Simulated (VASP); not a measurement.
# Zn in VASP: single point with PBE

Aim: the single point of Zn with PBE.

All numbers are computed with VASP 6.6.1; they aren't measurements. Logs are shortened: lines on timing, memory, paths and dates and some standing lists are left out, and cuts for length are marked.

## 1. The cell of the first run

The cell holds a sublattice, 3 atoms: a = 3.711 Å, b = 3.711 Å, c = 4.820 Å, α = 112.64°, β = 112.64°, γ = 90.00°.

## 2. Single point, PBE

File INCAR:

```
PREC = Accurate ; ENCUT = 400
EDIFF = 1E-6 ; ISMEAR = 0
SIGMA = 0.1 ; LREAL = F
LASPH = T ; NELM = 120
ALGO = Normal ; ISIF = 2
LWAVE = F ; LCHARG = F
GGA = PE ; NBANDS = 25
GGA_COMPAT = F
```

File KPOINTS:

```
regular mesh
0
Gamma
  10 10 10
```

File POSCAR:

```
Zn
1.0
    3.7106528200      0.0000000000      0.0000000000
    0.0000000000      3.7106528200      0.0000000000
   -1.8553264100     -1.8553264100      4.0429793500
Zn
3
Direct
    0.2500000000      0.7500000000      0.5000000000
    0.7500000000      0.2500000000      0.5000000000
    0.5000000000      0.5000000000      0.0000000000
```

Potentials or basis: VASP PAW PBE potentials, release 64 (Zn).

On the command line:

```
$ cat potpaw_PBE.64/Zn/POTCAR > POTCAR
$ mpirun -np 1 vasp_std > vasp.out
```

OUTCAR:

```text
PREC = Accurate
   ENCUT = 400
   EDIFF = 1E-6
   ISMEAR = 0
   LREAL = F
   LASPH = T
   NELM = 120
   ISIF = 2
   GGA = PE

 ion  position               nearest neighbor table
   1  0.250  0.750  0.500-   2 2.62   2 2.62   2 2.62   2 2.62   3 2.74   3 2.74   3 2.74   3 2.74

   2  0.750  0.250  0.500-   1 2.62   1 2.62   1 2.62   1 2.62   3 2.74   3 2.74   3 2.74   3 2.74

   3  0.500  0.500  0.000-   1 2.74   2 2.74   1 2.74   2 2.74   1 2.74   2 2.74   1 2.74   2 2.74

  LATTYP: Found a body centered tetragonal cell.
 ALAT       =     3.7106528200
 C/A-ratio  =     2.1791202498

  Lattice vectors:

 A1 = (   1.8553264100,  -1.8553264100,  -4.0429793500)
 A2 = (  -1.8553264100,   1.8553264100,  -4.0429793500)
 A3 = (   1.8553264100,   1.8553264100,   4.0429793500)

Analysis of symmetry for initial positions (statically):
=====================================================================
 Subroutine PRICEL returns:
 Original cell was already a primitive cell.

 Routine SETGRP: Setting up the symmetry group for a
 body centered tetragonal supercell.

 Subroutine GETGRP returns: Found 16 space group operations
 (whereof 16 operations were pure point group operations)
 out of a pool of 16 trial point group operations.

The static configuration has the point symmetry D_4h.

Analysis of symmetry for dynamics (positions and initial velocities):
=====================================================================
 Subroutine PRICEL returns:
 Original cell was already a primitive cell.

 Routine SETGRP: Setting up the symmetry group for a
 body centered tetragonal supercell.

 Subroutine GETGRP returns: Found 16 space group operations
 (whereof 16 operations were pure point group operations)
 out of a pool of 16 trial point group operations.

The dynamic configuration has the point symmetry D_4h.

 Subroutine INISYM returns: Found 16 space group operations
 (whereof 16 operations are pure point group operations),
 and found     1 'primitive' translations

----------------------------------------------------------------------------------------

                                     Primitive cell

  volume of cell :      55.6676

  direct lattice vectors                    reciprocal lattice vectors
     3.710652820  0.000000000  0.000000000     0.269494358  0.000000000  0.123671173
     0.000000000  3.710652820  0.000000000     0.000000000  0.269494358  0.123671173
[... 80 lines left out ...]
   ICHARG =      2    charge: 1-file 2-atom 10-const
   ISPIN  =      1    spin polarized calculation?
   LNONCOLLINEAR =      F non collinear calculations
   LSORBIT =      F    spin-orbit coupling
   LASPH  =      T    aspherical Exc in radial PAW
   ENCUT  =  400.0 eV  29.40 Ry    5.42 a.u.   6.05  6.05  7.86*2*pi/ulx,y,z
   NELM   =    120;   NELMIN=  2; NELMDL= -5     # of ELM steps
   EDIFF  = 0.1E-05   stopping-criterion for ELM
   LREAL  =      F    real-space projection
   EDIFFG = 0.1E-04   stopping-criterion for IOM
   NSW    =      0    number of steps for IOM
   IBRION =     -1    ionic relax: 0-MD 1-quasi-New 2-CG
   NFREE  =      0    steps in history (QN), initial steepest desc. (CG)
   ISIF   =      2    stress and relaxation
   ISYM   =      2    0-nonsym 1-usesym 2-fastsym
   POTIM  = 0.5000    time-step for ionic-motion
   TEBEG  =    0.0;   TEEND  =   0.0 temperature during run
   PSTRESS=    0.0 pullay stress
   NELECT =      36.0000    total number of electrons
   NUPDOWN=      -1.0000    fix difference up-down
   EMIN   =  10.00;   EMAX   =-10.00  energy-range for DOS
   EFERMI =   0.00;   METHOD = LEGACY
   ISMEAR =     0;   SIGMA  =   0.10  broadening in eV -4-tet -1-fermi 0-gaus
   EFERMI_NEDOS =   21; number of points for ismear=-14 and -15
   IALGO  =     38    algorithm
   IMIX   =      4    mixing-type and parameters
     AMIX     =   0.40;   BMIX     =  1.00
     AMIX_MAG =   1.60;   BMIX_MAG =  1.00
  volume/ion in A,a.u.               =      18.56       125.22
  Fermi-wavevector in a.u.,A,eV,Ry     =   1.415712  2.675308 27.269351  2.004241
  Thomas-Fermi vector in A             =   2.537122
   LORBIT       =      0    0 simple, 1 ext, 2 COOP (PROOUT), +10 PAW based schemes
   GGA     = PE    functional components
   LHFCALC =     F    Hartree Fock is set to
   AEXX    =    0.0000 exact exchange contribution
   IVDW    =     0    specifies the selected vdW correction
   LEPSILON=     F    determine dielectric tensor
   LRPA    =     F    only Hartree local field effects (RPA)
 non-spin polarized calculation
 Gauss-broadening in eV      SIGMA  =   0.10
  energy-cutoff  :      400.00
  volume of cell :       55.67
 maximum number of plane-waves:      1024
   NGX = 13   NGY = 13   NGZ = 15

 number of electron      35.9999981 magnetization

 Free energy of the ion-electron system (eV)
  ---------------------------------------------------
  ext. energy  EPLUGINS =         0.00000000
  ---------------------------------------------------
  free energy    TOTEN  =        -2.89267558 eV

  energy without entropy =       -2.88675329  energy(sigma->0) =       -2.88971443

 E-fermi :   1.6538     XC(G=0): -10.4047

 val. band max:        1.6463474829   @ k =  -0.4000   0.1000   0.0000
 cond. band min:       1.6600095348   @ k =   0.2000   0.1000  -0.0000
 fundamental gap:      0.0136620519
 Fermi energy:         1.6537807836

 k-point     1 :       0.0000    0.0000    0.0000
  band No.  band energies     occupation
      1      -7.5324      2.00000
      2      -6.3598      2.00000
      3      -6.2880      2.00000
      4      -6.1030      2.00000
      5      -5.8545      2.00000
      6      -5.8545      2.00000
[... 661 lines left out ...]
     24      11.0660      0.00000
     25      12.8948      0.00000

 [... further k-points ...]
[... 5 lines left out ...]
  --------------------------------------------------------------------------------------
  -------------------------------------------------------------------------------------
  Total       -0.5837397     -0.5837397     -1.9120120      0.0000000      0.0000000     -0.0000000
  in kB      -16.8007109    -16.8007109    -55.0299382      0.0000000      0.0000000     -0.0000000
  external PRESSURE =     -29.5437866 kB  Pullay stress =       0.0000000 kB

 VOLUME and BASIS-vectors are now :
 -----------------------------------------------------------------------------
  energy-cutoff  :      400.00
  volume of cell :       55.67
      direct lattice vectors                 reciprocal lattice vectors
     3.710652820  0.000000000  0.000000000     0.269494358  0.000000000  0.123671173
     0.000000000  3.710652820  0.000000000     0.000000000  0.269494358  0.123671173
    -1.855326410 -1.855326410  4.042979350     0.000000000  0.000000000  0.247342347

 POSITION                                       TOTAL-FORCE (eV/Angst)
 -----------------------------------------------------------------------------------
      0.00000      1.85533      2.02149         0.000000     -0.000000     -0.000000
      1.85533      0.00000      2.02149        -0.000000      0.000000      0.000000
      1.85533      1.85533      0.00000        -0.000000     -0.000000      0.000000
 -----------------------------------------------------------------------------------
    total drift:                                0.000000     -0.000000     -0.000000

  FREE ENERGIE OF THE ION-ELECTRON SYSTEM (eV)
  ---------------------------------------------------
  free  energy   TOTEN  =        -2.8926755788 eV

  energy  without entropy=       -2.8867532868  energy(sigma->0) =       -2.88971443
```

stdout:

```text
POSCAR found type information on POSCAR Zn
 POSCAR found :  1 types and       3 ions
 scaLAPACK will be used
 LDA part: xc-table for (Slater+PW92), standard interpolation
 POSCAR, INCAR and KPOINTS ok, starting setup
 FFT: planning ... GRIDC
 FFT: planning ... GRID_SOFT
 FFT: planning ... GRID
 WAVECAR not read
 entering main loop
```

It took 30 s on 1 thread of Intel Xeon Platinum 8488C (Sapphire Rapids), shared host; peak memory 0.19 GiB.

Results:

- Free energy: -2.8927 eV
- Pressure: -3.0 GPa
- Band gap on the k mesh: zero (band 18 reaches 4.44 eV, above the bottom of band 19 at -0.37 eV)

Stress tensor (GPa, compression positive):
```
-1.68  0.00  0.00
 0.00 -1.68  0.00
 0.00  0.00 -5.50
```
